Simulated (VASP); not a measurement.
# SiO2 (P6_322) in VASP: further runs

The runs below take SiO2 through relaxation of cell and atoms, relaxation of shape and atoms at fixed volume, with PBE.

Everything below comes from runs of VASP 6.6.1. Logs are shortened: lines on timing, memory, paths and dates and some standing lists are left out, and cuts for length are marked.

## (1) The cell of the first run

The structure is hexagonal, space group P6_322 (No. 182). Conventional cell: a = 5.069 Å, b = 5.069 Å, c = 8.558 Å, α = 90.00°, β = 90.00°, γ = 120.00°. Within 2.1 Å of Si (site symmetry 3) lie 4 O at 1.60 to 1.61 Å. O (site symmetry 2) has 2 Si at 1.61 Å within 2.1 Å. O (site symmetry 32) has 2 Si at 1.60 Å within 2.1 Å.

## (2) Relaxation of cell and atoms, PBE

The input, INCAR:

```
PREC = Accurate ; ENCUT = 600
EDIFF = 1E-6 ; ISMEAR = 0
SIGMA = 0.02 ; LREAL = False
LASPH = True ; NELM = 80
ALGO = Normal ; ISIF = 3
LWAVE = False ; LCHARG = False
GGA = PE ; IBRION = 2
NSW = 100 ; EDIFFG = -0.005
```

The input, KPOINTS:

```
Automatic mesh
0
Gamma
  6 6 4
```

The input, POSCAR:

```
SiO2
1.0
    5.0690738885      0.0000000000      0.0000000000
   -2.5345369442      4.3899467611      0.0000000000
    0.0000000000      0.0000000000      8.5584885400
Si O
4 8
Direct
    0.6666666700      0.3333333300      0.9371258000
    0.6666666700      0.3333333300      0.5628742000
    0.3333333300      0.6666666700      0.0628742000
    0.3333333300      0.6666666700      0.4371258000
    0.0000000000      0.4212587400      0.0000000000
    0.4212587400      0.4212587400      0.5000000000
    0.5787412600      0.0000000000      0.5000000000
    0.5787412600      0.5787412600      0.0000000000
    0.0000000000      0.5787412600      0.5000000000
    0.6666666700      0.3333333300      0.7500000000
    0.3333333300      0.6666666700      0.2500000000
    0.4212587400      0.0000000000      0.0000000000
```

Potentials or basis: VASP PAW PBE potentials, release 64 (Si, O).

Started as:

```bash
> cat potpaw_PBE.64/Si/POTCAR potpaw_PBE.64/O/POTCAR > POTCAR
> mpirun -np 1 vasp_std > vasp.out
```

OUTCAR:

```text
PREC = Accurate
   ENCUT = 600
   EDIFF = 1E-6
   ISMEAR = 0
   LREAL = False
   LASPH = True
   NELM = 80
   ISIF = 3
   GGA = PE
   IBRION = 2
   NSW = 100
   EDIFFG = -0.005

 ion  position               nearest neighbor table
   1  0.667  0.333  0.937-  10 1.60   5 1.61  12 1.61   8 1.61   3 3.12   3 3.12   3 3.12
   2  0.667  0.333  0.563-  10 1.60   7 1.61   9 1.61   6 1.61   4 3.12   4 3.12   4 3.12
   3  0.333  0.667  0.063-  11 1.60  12 1.61   5 1.61   8 1.61   1 3.12   1 3.12   1 3.12
   4  0.333  0.667  0.437-  11 1.60   9 1.61   7 1.61   6 1.61   2 3.12   2 3.12   2 3.12
   5  0.000  0.421  0.000-   1 1.61   3 1.61
   6  0.421  0.421  0.500-   4 1.61   2 1.61
   7  0.579  0.000  0.500-   2 1.61   4 1.61
   8  0.579  0.579  0.000-   1 1.61   3 1.61
   9  0.000  0.579  0.500-   4 1.61   2 1.61
  10  0.667  0.333  0.750-   1 1.60   2 1.60
  11  0.333  0.667  0.250-   3 1.60   4 1.60
  12  0.421  0.000  0.000-   3 1.61   1 1.61

  LATTYP: Found a hexagonal cell.
 ALAT       =     5.0690738885
 C/A-ratio  =     1.6883732075

  Lattice vectors:

 A1 = (   5.0690738885,   0.0000000000,   0.0000000000)
 A2 = (  -2.5345369442,   4.3899467611,   0.0000000000)
 A3 = (   0.0000000000,   0.0000000000,   8.5584885400)

Analysis of symmetry for initial positions (statically):
=====================================================================
 Subroutine PRICEL returns:
 Original cell was already a primitive cell.

 Routine SETGRP: Setting up the symmetry group for a
 hexagonal supercell.

 Subroutine GETGRP returns: Found 12 space group operations
 (whereof  6 operations were pure point group operations)
 out of a pool of 24 trial point group operations.

The static configuration has the point symmetry D_3 .
 The point group associated with its full space group is D_6 .

Analysis of symmetry for dynamics (positions and initial velocities):
=====================================================================
 Subroutine PRICEL returns:
 Original cell was already a primitive cell.

 Routine SETGRP: Setting up the symmetry group for a
 hexagonal supercell.

 Subroutine GETGRP returns: Found 12 space group operations
 (whereof  6 operations were pure point group operations)
 out of a pool of 24 trial point group operations.

The dynamic configuration has the point symmetry D_3 .
 The point group associated with its full space group is D_6 .

 Subroutine INISYM returns: Found 12 space group operations
 (whereof  6 operations are pure point group operations),
 and found     1 'primitive' translations

----------------------------------------------------------------------------------------

                                     Primitive cell

  volume of cell :     190.4517

  direct lattice vectors                    reciprocal lattice vectors
     5.069073889  0.000000000  0.000000000     0.197274694  0.113896598  0.000000000
    -2.534536944  4.389946761  0.000000000     0.000000000  0.227793195  0.000000000
     0.000000000  0.000000000  8.558488540     0.000000000  0.000000000  0.116843061

  length of vectors
     5.069073889  5.069073888  8.558488540     0.227793195  0.227793195  0.116843061

  position of ions in fractional coordinates (direct lattice)
     0.666666670  0.333333330  0.937125800
     0.666666670  0.333333330  0.562874200
     0.333333330  0.666666670  0.062874200
     0.333333330  0.666666670  0.437125800
     0.000000000  0.421258740  0.000000000
     0.421258740  0.421258740  0.500000000
     0.578741260  0.000000000  0.500000000
     0.578741260  0.578741260  0.000000000
     0.000000000  0.578741260  0.500000000
     0.666666670  0.333333330  0.750000000
     0.333333330  0.666666670  0.250000000
     0.421258740  0.000000000  0.000000000

  ion indices of the primitive-cell ions
   primitive index   ion index
                 1           1
                 2           2
                 3           3
                 4           4
                 5           5
                 6           6
                 7           7
                 8           8
                 9           9
                10          10
                11          11
                12          12

----------------------------------------------------------------------------------------

 KPOINTS: Automatic mesh

Automatic generation of k-mesh.
 Grid dimensions read from file:
 generate k-points for:    6    6    4

 Generating k-lattice:

  Cartesian coordinates                     Fractional coordinates (reciprocal lattice)
     0.032879116  0.018982766  0.000000000     0.166666667 -0.000000000  0.000000000
     0.000000000  0.037965533  0.000000000     0.000000000  0.166666667  0.000000000
     0.000000000  0.000000000  0.029210765     0.000000000  0.000000000  0.250000000

  Length of vectors
     0.037965533  0.037965533  0.029210765

  Shift w.r.t. Gamma in fractional coordinates (k-lattice)
     0.000000000  0.000000000  0.000000000

 Subroutine IBZKPT returns following result:
 ===========================================

 Found     21 irreducible k-points:

 Following reciprocal coordinates:
            Coordinates               Weight
  0.000000  0.000000  0.000000      1.000000
  0.166667 -0.000000  0.000000      6.000000
  0.333333 -0.000000  0.000000      6.000000
  0.500000 -0.000000  0.000000      3.000000
  0.166667  0.166667  0.000000      6.000000
  0.333333  0.166667  0.000000     12.000000
[... 13 lines left out ...]
  0.333333  0.166667  0.500000     12.000000
  0.333333  0.333333  0.500000      2.000000
   k-points           NKPTS =     21   k-points in BZ     NKDIM =     21   number of bands    NBANDS=     39
   number of dos      NEDOS =    301   number of ions     NIONS =     12
   total plane-waves  NPLWV = 112000
   dimension x,y,z NGX =    40 NGY =   40 NGZ =   70
   dimension x,y,z NGXF=    80 NGYF=   80 NGZF=  140
   ions per type =               4   8
   NGX,Y,Z   is equivalent  to a cutoff of  13.12, 13.12, 13.60 a.u.
   NGXF,Y,Z  is equivalent  to a cutoff of  26.24, 26.24, 27.19 a.u.
 SYSTEM =  unknown system
   PREC   = accura    normal or accurate (medium, high low for compatibility)
   ISTART =      0    job   : 0-new  1-cont  2-samecut
   ICHARG =      2    charge: 1-file 2-atom 10-const
   ISPIN  =      1    spin polarized calculation?
   LNONCOLLINEAR =      F non collinear calculations
   LSORBIT =      F    spin-orbit coupling
   LASPH  =      T    aspherical Exc in radial PAW
   ENCUT  =  600.0 eV  44.10 Ry    6.64 a.u.  10.12 10.12 17.09*2*pi/ulx,y,z
   NELM   =     80;   NELMIN=  2; NELMDL= -5     # of ELM steps
   EDIFF  = 0.1E-05   stopping-criterion for ELM
   LREAL  =      F    real-space projection
   EDIFFG = -.5E-02   stopping-criterion for IOM
   NSW    =    100    number of steps for IOM
   IBRION =      2    ionic relax: 0-MD 1-quasi-New 2-CG
   NFREE  =      1    steps in history (QN), initial steepest desc. (CG)
   ISIF   =      3    stress and relaxation
   ISYM   =      2    0-nonsym 1-usesym 2-fastsym
   POTIM  = 0.5000    time-step for ionic-motion
   TEBEG  =    0.0;   TEEND  =   0.0 temperature during run
   PSTRESS=    0.0 pullay stress
   NELECT =      64.0000    total number of electrons
   NUPDOWN=      -1.0000    fix difference up-down
   EMIN   =  10.00;   EMAX   =-10.00  energy-range for DOS
   EFERMI =   0.00;   METHOD = LEGACY
   ISMEAR =     0;   SIGMA  =   0.02  broadening in eV -4-tet -1-fermi 0-gaus
   EFERMI_NEDOS =   21; number of points for ismear=-14 and -15
   IALGO  =     38    algorithm
   IMIX   =      4    mixing-type and parameters
     AMIX     =   0.40;   BMIX     =  1.00
     AMIX_MAG =   1.60;   BMIX_MAG =  1.00
  volume/ion in A,a.u.               =      15.87       107.10
  Fermi-wavevector in a.u.,A,eV,Ry     =   1.138168  2.150826 17.625357  1.295427
  Thomas-Fermi vector in A             =   2.274873
   LORBIT       =      0    0 simple, 1 ext, 2 COOP (PROOUT), +10 PAW based schemes
   GGA     = PE    functional components
   LHFCALC =     F    Hartree Fock is set to
   AEXX    =    0.0000 exact exchange contribution
   IVDW    =     0    specifies the selected vdW correction
   LEPSILON=     F    determine dielectric tensor
   LRPA    =     F    only Hartree local field effects (RPA)
 conjugate gradient relaxation of ions
 non-spin polarized calculation
 Gauss-broadening in eV      SIGMA  =   0.02
  energy-cutoff  :      600.00
  volume of cell :      190.45
 maximum number of plane-waves:      6396
   NGX = 21   NGY = 21   NGZ = 35

--------------------------------------- Ionic step        1  -------------------------------------------

 number of electron      63.9999981 magnetization

 Free energy of the ion-electron system (eV)
  ---------------------------------------------------
  ext. energy  EPLUGINS =         0.00000000
  ---------------------------------------------------
  free energy    TOTEN  =       -94.89680881 eV

  energy without entropy =      -94.89680881  energy(sigma->0) =      -94.89680881

------------------------ aborting loop because EDIFF is reached ----------------------------------------

  FORCE on cell =-STRESS in cart. coord.  units (eV):
  Direction    XX          YY          ZZ          XY          YZ          ZX
  --------------------------------------------------------------------------------------
  -------------------------------------------------------------------------------------
  Total        4.6989944      4.6989944      4.6612475      0.0000000      0.0000000      0.0000000
  in kB       39.5303411     39.5303411     39.2127945      0.0000000      0.0000000      0.0000000
  external PRESSURE =      39.4244922 kB  Pullay stress =       0.0000000 kB
[... 119 lines left out ...]
  FREE ENERGIE OF THE ION-ELECTRON SYSTEM (eV)
  ---------------------------------------------------
  free  energy   TOTEN  =       -94.9555850474 eV

  energy  without entropy=      -94.9555850474  energy(sigma->0) =      -94.95558505

[... ionic steps 4 to 16 ...]

--------------------------------------- Ionic step       17  -------------------------------------------

 number of electron      63.9999977 magnetization

------------------------ aborting loop because EDIFF is reached ----------------------------------------

  FORCE on cell =-STRESS in cart. coord.  units (eV):
  Direction    XX          YY          ZZ          XY          YZ          ZX
  --------------------------------------------------------------------------------------
  -------------------------------------------------------------------------------------
  Total       -0.0727630     -0.0727630      0.0511931     -0.0000000      0.0000000     -0.0000000
  in kB       -0.5995836     -0.5995836      0.4218424     -0.0000000      0.0000000     -0.0000000
  external PRESSURE =      -0.2591082 kB  Pullay stress =       0.0000000 kB
[... 77 lines left out ...]
  energy  without entropy=      -94.9559303872  energy(sigma->0) =      -94.95593039

--------------------------------------- Ionic step       19  -------------------------------------------

 number of electron      63.9999977 magnetization

 Free energy of the ion-electron system (eV)
  ---------------------------------------------------
  ext. energy  EPLUGINS =         0.00000000
  ---------------------------------------------------
  free energy    TOTEN  =       -94.95593427 eV

  energy without entropy =      -94.95593427  energy(sigma->0) =      -94.95593427

 E-fermi :  -0.5095     XC(G=0):  -7.7630

 val. band max:       -0.6469484824   @ k =   0.0000   0.0000   0.2500
 cond. band min:       4.8142368177   @ k =   0.0000   0.0000   0.0000
 fundamental gap:      5.4611853001
 Fermi energy:        -0.5094606088

 k-point     1 :       0.0000    0.0000    0.0000
  band No.  band energies     occupation
      1     -19.9813      2.00000
      2     -19.5881      2.00000
      3     -18.6199      2.00000
      4     -17.9914      2.00000
      5     -17.9809      2.00000
      6     -17.9809      2.00000
[... 910 lines left out ...]
  FREE ENERGIE OF THE ION-ELECTRON SYSTEM (eV)
  ---------------------------------------------------
  free  energy   TOTEN  =       -94.9559342723 eV

  energy  without entropy=      -94.9559342723  energy(sigma->0) =      -94.95593427

 reached required accuracy - stopping structural energy minimisation
```

Wall time 26 min (1 thread of Intel Xeon 8259CL, shared host); peak memory 0.41 GiB.

Results:

```yaml
Free_energy: -94.9559 eV
Relaxed_volume: 16.20 Å³/atom
Relaxed_cell: a = 5.102 Å, b = 5.102 Å, c = 8.627 Å, α = 90.00°, β = 90.00°, γ = 120.00°
Space_group_after_relaxing_to_0.1_Å: P6_322 (No. 182)
Energy_gained_by_relaxing: 4.9 meV/atom
Ionic_steps: 19
Pressure_after_relaxing: 0.0 GPa
Band_gap_on_the_k_mesh: 5.46 eV (least direct gap 5.51 eV)
```

Forces on the atoms (eV/Å):
```
Si   0.000  0.000 -0.002
Si   0.000  0.000  0.002
Si   0.000  0.000  0.002
Si   0.000  0.000 -0.002
O    0.000  0.000  0.000
O    0.000  0.000  0.000
O    0.000  0.000  0.000
O    0.000  0.000  0.000
O    0.000  0.000  0.000
O    0.000  0.000  0.000
O    0.000  0.000  0.000
O    0.000  0.000  0.000
```

Step by step:
| step | energy change (eV) | largest force (eV/Å) | pressure (GPa) | volume (Å³) |
| --- | --- | --- | --- | --- |
| 1 | 0.0000 | 0.2448 | 3.94 | 190.45 |
| 2 | 0.0452 | 0.2921 | -4.76 | 201.42 |
| 3 | -0.0588 | 0.0198 | -0.04 | 195.06 |
| 4 | -0.0588 | 0.0197 | 0.04 | 194.97 |
| 5 | -0.0588 | 0.0350 | 0.04 | 194.95 |
| 6 | -0.0588 | 0.0126 | 0.04 | 194.96 |
| 7 | -0.0588 | 0.0055 | -0.05 | 195.04 |
| 8 | -0.0588 | 0.0066 | -0.05 | 195.04 |
| 9 | -0.0588 | 0.0047 | -0.04 | 195.00 |
| 10 | -0.0589 | 0.0172 | -0.04 | 194.91 |
| 11 | -0.0589 | 0.0103 | -0.03 | 194.88 |
| 12 | -0.0590 | 0.0104 | 0.01 | 194.79 |
| 13 | -0.0590 | 0.0185 | 0.01 | 194.76 |
| 14 | -0.0590 | 0.0186 | 0.02 | 194.72 |
| 15 | -0.0590 | 0.0182 | 0.04 | 194.61 |
| 16 | -0.0591 | 0.0177 | 0.07 | 194.39 |
| 17 | -0.0591 | 0.0173 | -0.03 | 194.43 |
| 18 | -0.0591 | 0.0067 | 0.01 | 194.42 |
| 19 | -0.0591 | 0.0022 | -0.03 | 194.44 |

Final structure:
```cif
data_structure
_symmetry_space_group_name_H-M 'P 1'
_symmetry_Int_Tables_number 1
_cell_length_a 5.1016
_cell_length_b 5.1016
_cell_length_c 8.6267
_cell_angle_alpha 90.000
_cell_angle_beta 90.000
_cell_angle_gamma 120.000
_cell_volume 194.44
loop_
_atom_site_label
_atom_site_type_symbol
_atom_site_fract_x
_atom_site_fract_y
_atom_site_fract_z
_atom_site_occupancy
Si1 Si 0.66667 0.33333 0.93719 1
Si2 Si 0.66667 0.33333 0.56281 1
Si3 Si 0.33333 0.66667 0.06281 1
Si4 Si 0.33333 0.66667 0.43719 1
O1 O 0.00000 0.41820 0.00000 1
O2 O 0.41820 0.41820 0.50000 1
O3 O 0.58180 0.00000 0.50000 1
O4 O 0.58180 0.58180 0.00000 1
O5 O 0.00000 0.58180 0.50000 1
O6 O 0.66667 0.33333 0.75000 1
O7 O 0.33333 0.66667 0.25000 1
O8 O 0.41820 0.00000 0.00000 1
```

A k mesh can miss the band edges.

## (3) Relaxation of shape and atoms at fixed volume, PBE (15.22 Å³/atom)

This run uses another cell than the first one, of 15.22 Å³/atom.

The input, INCAR:

```
SYSTEM = SiO2
PREC     = Accurate       ! precision mode
ENCUT    = 600            ! plane-wave cutoff, eV
EDIFF    = 1E-6           ! SCF threshold, eV
ISMEAR   = 0              ! smearing method
SIGMA    = 0.02           ! smearing width, eV
LREAL    = .False.        ! projectors in reciprocal space
LASPH    = .True.         ! aspherical terms in the spheres
NELM     = 80             ! most SCF steps
ALGO     = Normal         ! electronic algorithm
ISIF     = 4              ! what is computed and relaxed
LWAVE    = .False.        ! write WAVECAR
LCHARG   = .False.        ! write CHGCAR
GGA      = PE             ! functional
IBRION   = 2              ! ionic algorithm
NSW      = 50             ! ionic steps
EDIFFG   = -0.01          ! ionic threshold
```

The input, KPOINTS:

```
Automatic mesh
0
Gamma
  6 6 4
  0 0 0
```

The input, POSCAR:

```
SiO2
1.0
    4.9745549417      0.0000000000      0.0000000000
   -2.4872774708      4.3080909520      0.0000000000
    0.0000000000      0.0000000000      8.5227549935
Si O
4 8
Direct
    0.6666666667      0.3333333333      0.9370920428
    0.6666666667      0.3333333333      0.5629079572
    0.3333333333      0.6666666667      0.0629079572
    0.3333333333      0.6666666667      0.4370920428
    0.0000000000      0.4033581721      0.0000000000
    0.4033581721      0.4033581721      0.5000000000
    0.5966418279      0.0000000000      0.5000000000
    0.5966418279      0.5966418279      0.0000000000
    0.0000000000      0.5966418279      0.5000000000
    0.6666666667      0.3333333333      0.7500000000
    0.3333333333      0.6666666667      0.2500000000
    0.4033581721      0.0000000000      0.0000000000
```

Potentials or basis: VASP PAW PBE potentials, release 64 (Si, O).

Started as:

```bash
> cat potpaw_PBE.64/Si/POTCAR potpaw_PBE.64/O/POTCAR > POTCAR
> mpirun -np 1 vasp_std > vasp.out
```

Wall time 11 min (1 thread of Oxide Virtual Turin-like, shared host); peak memory 0.37 GiB.

It converged, with:

| Item | Value |
| --- | --- |
| Free energy | -94.8597 eV |
| Energy gained by relaxing | 5.7 meV/atom |
| Ionic steps | 10 |
| Pressure after relaxing | 2.2 GPa |
| Largest force after relaxing | 0.007 eV/Å |
| Band gap on the k mesh | 5.54 eV (least direct gap 5.64 eV) |

Forces in eV/Å, atoms in the order of the input:
```
Si   0.000  0.000 -0.003
Si   0.000  0.000  0.003
Si   0.000  0.000  0.003
Si   0.000  0.000 -0.003
O   -0.004  0.006  0.000
O    0.004  0.006  0.000
O   -0.007  0.000  0.000
O   -0.004 -0.006  0.000
O    0.004 -0.006  0.000
O    0.000  0.000  0.000
O    0.000  0.000  0.000
O    0.007  0.000  0.000
```

Step by step:
| step | energy change (eV) | largest force (eV/Å) | pressure (GPa) | volume (Å³) |
| --- | --- | --- | --- | --- |
| 1 | 0.0000 | 0.3400 | 6.23 | 182.65 |
| 2 | -0.0295 | 0.2480 | 5.25 | 182.65 |
| 3 | -0.0621 | 0.1752 | 2.24 | 182.65 |
| 4 | -0.0333 | 0.9067 | 1.33 | 182.65 |
| 5 | -0.0652 | 0.0952 | 2.00 | 182.65 |
| 6 | -0.0683 | 0.0241 | 2.14 | 182.65 |
| 7 | -0.0687 | 0.0163 | 2.20 | 182.65 |
| 8 | -0.0687 | 0.0192 | 2.20 | 182.65 |
| 9 | -0.0686 | 0.0530 | 2.24 | 182.65 |
| 10 | -0.0687 | 0.0075 | 2.21 | 182.65 |

Final structure:
```
Si O
1.0
     4.95011    0.00000    0.00000
    -2.47506    4.28693    0.00000
     0.00000    0.00000    8.60712
Si O
4 8
Direct
  0.66667 0.33333 0.93680
  0.66667 0.33333 0.56320
  0.33333 0.66667 0.06320
  0.33333 0.66667 0.43680
  0.00000 0.39036 0.00000
  0.39036 0.39036 0.50000
  0.60964 0.00000 0.50000
  0.60964 0.60964 0.00000
  0.00000 0.60964 0.50000
  0.66667 0.33333 0.75000
  0.33333 0.66667 0.25000
  0.39036 0.00000 0.00000
```

Levels at points of the mesh, in eV from the valence-band top:
| k point | band 30 | band 31 | band 32 | band 33 | band 34 | band 35 |
| --- | --- | --- | --- | --- | --- | --- |
| (0.00, 0.00, 0.00) | -0.74 | -0.10 | -0.10 | 5.54 | 7.74 | 8.37 |
| (0.50, 0.00, 0.00) | -0.74 | -0.64 | -0.08 | 7.81 | 8.53 | 8.89 |
| (0.00, 0.00, 0.50) | -0.66 | -0.14 | -0.14 | 6.35 | 6.35 | 9.19 |
| (0.50, 0.00, 0.50) | -0.72 | -0.40 | -0.40 | 8.21 | 8.21 | 8.74 |

A k mesh can miss the band edges.
